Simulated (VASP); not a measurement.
# NbSe2I (I-4m2) in VASP: single point with PBE

Aim: the single point of NbSe2I with PBE.

Everything below comes from runs of VASP 6.6.1. Logs are shortened: lines on timing, memory, paths and dates and some standing lists are left out, and cuts for length are marked.

## Step 1: The cell of the first run

Symmetry: I-4m2, No. 119, tetragonal system. The conventional cell has a = 4.134 Å, b = 4.134 Å, c = 14.381 Å, α = 90.00°, β = 90.00°, γ = 90.00°. Within 3.3 Å of Nb (site symmetry -4m2) lie 4 Se at 2.46 Å. Within 3.3 Å of Se (site symmetry 2mm) lie 2 Nb at 2.46 Å. Within 5.0 Å of I (site symmetry -4m2) lie 10 Se at 3.69 to 4.94 Å and 4 I at 4.13 Å and 4 Nb at 4.15 Å.

The cell was generated, and may not be a known phase.

## Step 2: Single point, PBE

INCAR

```
SYSTEM = NbSe2I
ALGO = Normal
EDIFF = 1E-6
ENCUT = 500
GGA = PE
GGA_COMPAT = .False.
ISIF = 2
ISMEAR = 0
LASPH = .True.
LCHARG = .False.
LREAL = .False.
LWAVE = .False.
NBANDS = 24
NELM = 120
PREC = Accurate
SIGMA = 0.15
```

KPOINTS

```
k-points
0
Gamma
  5 5 5
  0 0 0
```

POSCAR

```
NbSe2I
1.0
   -2.0668061280      2.0668061280      7.1906174559
    2.0668061280     -2.0668061280      7.1906174559
    2.0668061280      2.0668061280     -7.1906174559
Nb Se I
1 2 1
Direct
    0.2500000000      0.7500000000      0.5000000000
    0.3433667523      0.3433667523      0.0000000000
    0.6566332477      0.6566332477      0.0000000000
    0.0000000000      0.0000000000      0.0000000000
```

Potentials or basis: VASP PAW PBE potentials, release 64 (Nb_sv, Se, I).

Run with:

```
cat potpaw_PBE.64/Nb_sv/POTCAR potpaw_PBE.64/Se/POTCAR potpaw_PBE.64/I/POTCAR > POTCAR
mpirun -np 1 vasp_std > vasp.out
```

OUTCAR:

```text
SYSTEM = NbSe2I
   EDIFF = 1E-6
   ENCUT = 500
   GGA = PE
   ISIF = 2
   ISMEAR = 0
   LASPH = .True.
   LREAL = .False.
   NELM = 120
   PREC = Accurate

 ion  position               nearest neighbor table
   1  0.250  0.750  0.500-   3 2.46   2 2.46   2 2.46   3 2.46
   2  0.343  0.343  0.000-   1 2.46   1 2.46
   3  0.657  0.657  0.000-   1 2.46   1 2.46
   4  0.000  0.000  0.000-

  LATTYP: Found a body centered tetragonal cell.
 ALAT       =     4.1336122560
 C/A-ratio  =     3.4790962531

  Lattice vectors:

 A1 = (  -2.0668061280,   2.0668061280,   7.1906174559)
 A2 = (   2.0668061280,  -2.0668061280,   7.1906174559)
 A3 = (   2.0668061280,   2.0668061280,  -7.1906174559)

Analysis of symmetry for initial positions (statically):
=====================================================================
 Subroutine PRICEL returns:
 Original cell was already a primitive cell.

 Routine SETGRP: Setting up the symmetry group for a
 body centered tetragonal supercell.

 Subroutine GETGRP returns: Found  8 space group operations
 (whereof  8 operations were pure point group operations)
 out of a pool of 16 trial point group operations.

The static configuration has the point symmetry D_2d.

Analysis of symmetry for dynamics (positions and initial velocities):
=====================================================================
 Subroutine PRICEL returns:
 Original cell was already a primitive cell.

 Routine SETGRP: Setting up the symmetry group for a
 body centered tetragonal supercell.

 Subroutine GETGRP returns: Found  8 space group operations
 (whereof  8 operations were pure point group operations)
 out of a pool of 16 trial point group operations.

The dynamic configuration has the point symmetry D_2d.

 Subroutine INISYM returns: Found  8 space group operations
 (whereof  8 operations are pure point group operations),
 and found     1 'primitive' translations

----------------------------------------------------------------------------------------

                                     Primitive cell

  volume of cell :     122.8643

  direct lattice vectors                    reciprocal lattice vectors
    -2.066806128  2.066806128  7.190617456     0.000000000  0.241919159  0.069535058
     2.066806128 -2.066806128  7.190617456     0.241919159  0.000000000  0.069535058
     2.066806128  2.066806128 -7.190617456     0.241919159  0.241919159  0.000000000

  length of vectors
     7.761981354  7.761981354  7.761981354     0.251714131  0.251714131  0.342125355

  position of ions in fractional coordinates (direct lattice)
     0.250000000  0.750000000  0.500000000
     0.343366752  0.343366752  0.000000000
     0.656633248  0.656633248  0.000000000
     0.000000000  0.000000000  0.000000000

  ion indices of the primitive-cell ions
   primitive index   ion index
                 1           1
                 2           2
                 3           3
                 4           4

----------------------------------------------------------------------------------------

 KPOINTS: k-points

Automatic generation of k-mesh.
 Grid dimensions read from file:
 generate k-points for:    5    5    5

 Generating k-lattice:

  Cartesian coordinates                     Fractional coordinates (reciprocal lattice)
     0.000000000  0.048383832  0.013907012     0.200000000  0.000000000  0.000000000
     0.048383832  0.000000000  0.013907012     0.000000000  0.200000000  0.000000000
     0.048383832  0.048383832  0.000000000     0.000000000  0.000000000  0.200000000

  Length of vectors
     0.050342826  0.050342826  0.068425071

  Shift w.r.t. Gamma in fractional coordinates (k-lattice)
     0.000000000  0.000000000  0.000000000

 Subroutine IBZKPT returns following result:
 ===========================================

 Found     18 irreducible k-points:

 Following reciprocal coordinates:
            Coordinates               Weight
  0.000000  0.000000  0.000000      1.000000
  0.200000  0.000000 -0.000000      8.000000
  0.400000  0.000000 -0.000000      8.000000
  0.200000  0.200000 -0.000000      8.000000
  0.400000  0.200000 -0.000000     16.000000
 -0.400000  0.200000  0.000000     16.000000
[... 10 lines left out ...]
 -0.400000  0.400000  0.400000      4.000000
 -0.400000 -0.400000  0.400000      2.000000
   k-points           NKPTS =     18   k-points in BZ     NKDIM =     18   number of bands    NBANDS=     24
   number of dos      NEDOS =    301   number of ions     NIONS =      4
   total plane-waves  NPLWV = 216000
   dimension x,y,z NGX =    60 NGY =   60 NGZ =   60
   dimension x,y,z NGXF=   120 NGYF=  120 NGZF=  120
   ions per type =               1   2   1
   NGX,Y,Z   is equivalent  to a cutoff of  12.85, 12.85, 12.85 a.u.
   NGXF,Y,Z  is equivalent  to a cutoff of  25.70, 25.70, 25.70 a.u.
 SYSTEM =  NbSe2I
   PREC   = accura    normal or accurate (medium, high low for compatibility)
   ISTART =      0    job   : 0-new  1-cont  2-samecut
   ICHARG =      2    charge: 1-file 2-atom 10-const
   ISPIN  =      1    spin polarized calculation?
   LNONCOLLINEAR =      F non collinear calculations
   LSORBIT =      F    spin-orbit coupling
   LASPH  =      T    aspherical Exc in radial PAW
   ENCUT  =  500.0 eV  36.75 Ry    6.06 a.u.  14.15 14.15 14.15*2*pi/ulx,y,z
   NELM   =    120;   NELMIN=  2; NELMDL= -5     # of ELM steps
   EDIFF  = 0.1E-05   stopping-criterion for ELM
   LREAL  =      F    real-space projection
   EDIFFG = 0.1E-04   stopping-criterion for IOM
   NSW    =      0    number of steps for IOM
   IBRION =     -1    ionic relax: 0-MD 1-quasi-New 2-CG
   NFREE  =      0    steps in history (QN), initial steepest desc. (CG)
   ISIF   =      2    stress and relaxation
   ISYM   =      2    0-nonsym 1-usesym 2-fastsym
   POTIM  = 0.5000    time-step for ionic-motion
   TEBEG  =    0.0;   TEEND  =   0.0 temperature during run
   PSTRESS=    0.0 pullay stress
   NELECT =      32.0000    total number of electrons
   NUPDOWN=      -1.0000    fix difference up-down
   EMIN   =  10.00;   EMAX   =-10.00  energy-range for DOS
   EFERMI =   0.00;   METHOD = LEGACY
   ISMEAR =     0;   SIGMA  =   0.15  broadening in eV -4-tet -1-fermi 0-gaus
   EFERMI_NEDOS =   21; number of points for ismear=-14 and -15
   IALGO  =     38    algorithm
   IMIX   =      4    mixing-type and parameters
     AMIX     =   0.40;   BMIX     =  1.00
     AMIX_MAG =   1.60;   BMIX_MAG =  1.00
  volume/ion in A,a.u.               =      30.72       207.28
  Fermi-wavevector in a.u.,A,eV,Ry     =   1.045481  1.975673 14.871592  1.093031
  Thomas-Fermi vector in A             =   2.180279
   LORBIT       =      0    0 simple, 1 ext, 2 COOP (PROOUT), +10 PAW based schemes
   GGA     = PE    functional components
   LHFCALC =     F    Hartree Fock is set to
   AEXX    =    0.0000 exact exchange contribution
   IVDW    =     0    specifies the selected vdW correction
   LEPSILON=     F    determine dielectric tensor
   LRPA    =     F    only Hartree local field effects (RPA)
 non-spin polarized calculation
 Gauss-broadening in eV      SIGMA  =   0.15
  energy-cutoff  :      500.00
  volume of cell :      122.86
 maximum number of plane-waves:      3142
 NGX is ok and might be reduce to    60

 number of electron      32.0000000 magnetization

 Free energy of the ion-electron system (eV)
  ---------------------------------------------------
  ext. energy  EPLUGINS =         0.00000000
  ---------------------------------------------------
  free energy    TOTEN  =       -19.46557003 eV

  energy without entropy =      -19.42631331  energy(sigma->0) =      -19.44594167

 E-fermi :   3.4002     XC(G=0):  -8.9428

 val. band max:        3.3532325235   @ k =  -0.2000   0.2000   0.0000
 cond. band min:       3.4016319046   @ k =   0.2000   0.2000   0.2000
 fundamental gap:      0.0483993811
 Fermi energy:         3.4002108276

 k-point     1 :       0.0000    0.0000    0.0000
  band No.  band energies     occupation
      1     -52.4651      2.00000
      2     -28.6644      2.00000
      3     -28.4658      2.00000
      4     -28.4658      2.00000
      5      -9.8189      2.00000
      6      -9.1713      2.00000
[... 16 lines left out ...]
     23       9.1810      0.00000
     24      10.1260      0.00000

 k-point     2 :       0.2000    0.0000   -0.0000
  band No.  band energies     occupation
      1     -52.4647      2.00000
      2     -28.6626      2.00000
      3     -28.4795      2.00000
      4     -28.4652      2.00000
      5      -9.6683      2.00000
      6      -9.1611      2.00000
[... 16 lines left out ...]
     23      10.0851      0.00000
     24      10.2388      0.00000

 k-point     3 :       0.4000    0.0000   -0.0000
  band No.  band energies     occupation
      1     -52.4640      2.00000
      2     -28.6595      2.00000
      3     -28.5016      2.00000
      4     -28.4641      2.00000
      5      -9.3750      2.00000
      6      -9.1612      2.00000
[... 16 lines left out ...]
     23       9.8602      0.00000
     24      10.5754      0.00000

 k-point     4 :       0.2000    0.2000   -0.0000
  band No.  band energies     occupation
      1     -52.4643      2.00000
      2     -28.6609      2.00000
      3     -28.4790      2.00000
      4     -28.4786      2.00000
      5      -9.5211      2.00000
      6      -9.1533      2.00000
[... 16 lines left out ...]
     23      10.6154      0.00000
     24      10.8332      0.00000

 k-point     5 :       0.4000    0.2000   -0.0000
  band No.  band energies     occupation
      1     -52.4636      2.00000
      2     -28.6578      2.00000
      3     -28.5009      2.00000
      4     -28.4776      2.00000
      5      -9.2683      2.00000
      6      -9.1278      2.00000
[... 289 lines left out ...]
 k-point    16 :      -0.2000   -0.2000    0.2000
  band No.  band energies     occupation
      1     -52.4651      2.00000
      2     -28.6644      2.00000
      3     -28.4658      2.00000
      4     -28.4658      2.00000
      5      -9.7814      2.00000
      6      -9.2271      2.00000
[... 16 lines left out ...]
     23       9.2267      0.00000
     24      10.2810      0.00000

 k-point    17 :      -0.4000    0.4000    0.4000
  band No.  band energies     occupation
      1     -52.4647      2.00000
      2     -28.6626      2.00000
      3     -28.4795      2.00000
      4     -28.4652      2.00000
      5      -9.5655      2.00000
      6      -9.2890      2.00000
[... 16 lines left out ...]
     23       9.8433      0.00000
     24      10.3343      0.00000

 k-point    18 :      -0.4000   -0.4000    0.4000
  band No.  band energies     occupation
      1     -52.4651      2.00000
      2     -28.6644      2.00000
      3     -28.4658      2.00000
      4     -28.4658      2.00000
      5      -9.7000      2.00000
      6      -9.3367      2.00000
[... 16 lines left out ...]
     23       9.4336      0.00000
     24       9.6313      0.00000

------------------------ aborting loop because EDIFF is reached ----------------------------------------

  FORCE on cell =-STRESS in cart. coord.  units (eV):
  Direction    XX          YY          ZZ          XY          YZ          ZX
  --------------------------------------------------------------------------------------
  -------------------------------------------------------------------------------------
  Total        0.1051110      0.1051110      0.0335726      0.0000000     -0.0000000     -0.0000000
  in kB        1.3706705      1.3706705      0.4377936      0.0000000     -0.0000000     -0.0000000
  external PRESSURE =       1.0597115 kB  Pullay stress =       0.0000000 kB

 VOLUME and BASIS-vectors are now :
 -----------------------------------------------------------------------------
  energy-cutoff  :      500.00
  volume of cell :      122.86
      direct lattice vectors                 reciprocal lattice vectors
    -2.066806128  2.066806128  7.190617456     0.000000000  0.241919159  0.069535058
     2.066806128 -2.066806128  7.190617456     0.241919159  0.000000000  0.069535058
     2.066806128  2.066806128 -7.190617456     0.241919159  0.241919159  0.000000000

 POSITION                                       TOTAL-FORCE (eV/Angst)
 -----------------------------------------------------------------------------------
      2.06681     -0.00000      3.59531        -0.000000     -0.000000     -0.000000
      0.00000      0.00000      4.93804        -0.000000     -0.000000     -0.062737
      0.00000      0.00000      9.44320         0.000000      0.000000      0.062737
      0.00000      0.00000      0.00000        -0.000000     -0.000000     -0.000000
 -----------------------------------------------------------------------------------
    total drift:                               -0.000000      0.000000      0.000000

  FREE ENERGIE OF THE ION-ELECTRON SYSTEM (eV)
  ---------------------------------------------------
  free  energy   TOTEN  =       -19.4655700302 eV

  energy  without entropy=      -19.4263133144  energy(sigma->0) =      -19.44594167
```

Wall time 2.7 min (1 thread of Intel Xeon 8481C, shared host); peak memory 0.49 GiB.

What came out:

```
Free energy            : -19.4656 eV
Pressure               : 0.1 GPa
Largest force          : 0.063 eV/Å
Band gap on the k mesh : zero (bands 16 and 17 overlap by 0.36 eV)
```

Forces in eV/Å, atoms in the order of the input:
```
Nb   0.000  0.000  0.000
Se   0.000  0.000 -0.063
Se   0.000  0.000  0.063
I    0.000  0.000  0.000
```

Stress tensor (GPa, compression positive):
```
0.14 0.00 0.00
0.00 0.14 0.00
0.00 0.00 0.04
```

Levels at points of the mesh, in eV from the Fermi level:
| k point | band 14 | band 15 | band 16 | band 17 | band 18 | band 19 |
| --- | --- | --- | --- | --- | --- | --- |
| (0.00, 0.00, 0.00) | -0.60 | -0.07 | -0.07 | 0.16 | 0.54 | 3.08 |

Caveat: spin-orbit coupling is left out, which moves the levels of the heavy elements.

The gap in the log of VASP goes by the Fermi energy; the results here count the filled bands.